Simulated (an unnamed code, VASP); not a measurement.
CaO in VASP and in the unnamed code

File INCAR:

```
SYSTEM = CaO
PREC = Accurate ; ENCUT = 600
EDIFF = 1E-6 ; ISMEAR = 0
SIGMA = 0.02 ; LREAL = .False.
LASPH = .True. ; NELM = 120
ALGO = Normal ; ISIF = 2
LWAVE = .False. ; LCHARG = .False.
NBANDS = 15 ; GGA_COMPAT = .False.
```

File KPOINTS:

```
Automatic mesh
0
Gamma
  8 8 8
  0 0 0
```

File POSCAR:

```
CaO
1.0
    0.0000000000      2.3998898440      2.3998898440
    2.3998898440      0.0000000000      2.3998898440
    2.3998898440      2.3998898440      0.0000000000
Ca O
1 1
Direct
    0.0000000000      0.0000000000      0.0000000000
    0.5000000000      0.5000000000      0.5000000000
```

Input for the unnamed code:

```yaml
crystal:
  lattice:
    - [0.0, 2.399889844, 2.399889844]
    - [2.399889844, 0.0, 2.399889844]
    - [2.399889844, 2.399889844, 0.0]
  atoms:
    - { symbol: Ca, position: [0.0, 0.0, 0.0] }
    - { symbol: O, position: [0.5, 0.5, 0.5] }
basis:
  ecutwfc: 420
kpoints:
  mp_grid: { grid: [8, 8, 8] }
hamiltonian:
  xc: lda
  pseudopotentials: { kind: paw, paw: { folder: soft_1 } }
scf:
  occupations: { method: gaussian, width: 0.02 }
output:
  forces: true
  stress: true
  eigenvalues: true
```

Alike in both runs: task single point; functional LDA; k mesh 8 × 8 × 8; occupations gaussian, width 0.02 eV; no spin polarisation.

```csv
,VASP,unnamed code
version,VASP 6.6.1,unnamed code
potentials or method,"VASP PAW LDA potentials, release 64 (Ca_sv, O), cutoff 600 eV","scalar-relativistic, plane waves, PAW"
valence electrons in the cell,16,16
```

```csv
,VASP,unnamed code,unnamed code less VASP
gap on the k mesh at the Fermi level (eV),3.46,3.48,+0.025
least direct gap on the mesh (eV),3.83,3.86,+0.026
pressure (GPa),-5.9,-6.6,-0.71
```

LDA's correlation is that of Perdew and Zunger in VASP and of Perdew and Wang (1992) in the unnamed code.

How long it took:

- unnamed code: 0.38 s of wall time on 4 threads of an Arm Neoverse V1, started by `dft run input.yaml --threads 4 --pin off --max-ram 10240MiB --backend cpu --events-out ev --progress --plain --runs-dir out`.

Each time is that of a single run on a shared host, so it is rough. A time includes anything else that the run computed. The unnamed code was a development build.
